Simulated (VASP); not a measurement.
A run of VASP 6.6.1 is set up as follows.

File INCAR:

```
PREC     = Accurate       # precision mode
ENCUT    = 600            # plane-wave cutoff, eV
EDIFF    = 1E-7           # SCF threshold, eV
ISMEAR   = 0              # smearing method
SIGMA    = 0.15           # smearing width, eV
LREAL    = F              # projectors in reciprocal space
LASPH    = T              # aspherical terms in the spheres
NELM     = 120            # most SCF steps
ALGO     = Normal         # electronic algorithm
ISIF     = 3              # what is computed and relaxed
LWAVE    = F              # write WAVECAR
LCHARG   = F              # write CHGCAR
GGA      = PE             # functional
IBRION   = 2              # ionic algorithm
NSW      = 36             # ionic steps
EDIFFG   = -0.08          # ionic threshold
GGA_COMPAT= F            
NELMIN   = 4
```

The input KPOINTS:

```
regular mesh
0
Gamma
  3 3 3
```

POSCAR

```
Al3Si2F
1.0
    2.4761333800      1.4295962700      4.1997726200
   -2.4761333800      1.4295962700      4.1997726200
    0.0000000000     -2.8591925400      4.1997726200
Al Si F
3 2 1
Direct
    0.0000000000      0.5000000000      0.5000000000
    0.5000000000      0.0000000000      0.5000000000
    0.5000000000      0.5000000000      0.0000000000
    0.1246170000      0.1246170000      0.1246170000
    0.8753830000      0.8753830000      0.8753830000
    0.5000000000      0.5000000000      0.5000000000
```

Potentials or basis: VASP PAW PBE potentials, release 64 (Al, Si, F).

Command:

```sh
$ cat potpaw_PBE.64/Al/POTCAR potpaw_PBE.64/Si/POTCAR potpaw_PBE.64/F/POTCAR > POTCAR
$ mpirun -np 1 vasp_std > vasp.out
```

(1) What does it give for the relaxed cell?

(2) Predict the band gap on the k mesh.

Results:

(1) a = 4.650 Å, b = 4.650 Å, c = 4.650 Å, α = 79.80°, β = 79.80°, γ = 79.80°.

(2) zero (bands 12 and 13 overlap by 1.12 eV).

Caveat: the k points lie up to 0.46 Å⁻¹ apart in the final cell, too coarse for converged energies and pressures of a metal.

Time and hardware: the PBE cell relaxation behind this (6 atoms in its input) needed 11 min of wall time on one MPI rank of Intel Xeon 8481C. The host was shared, so the time is rough.
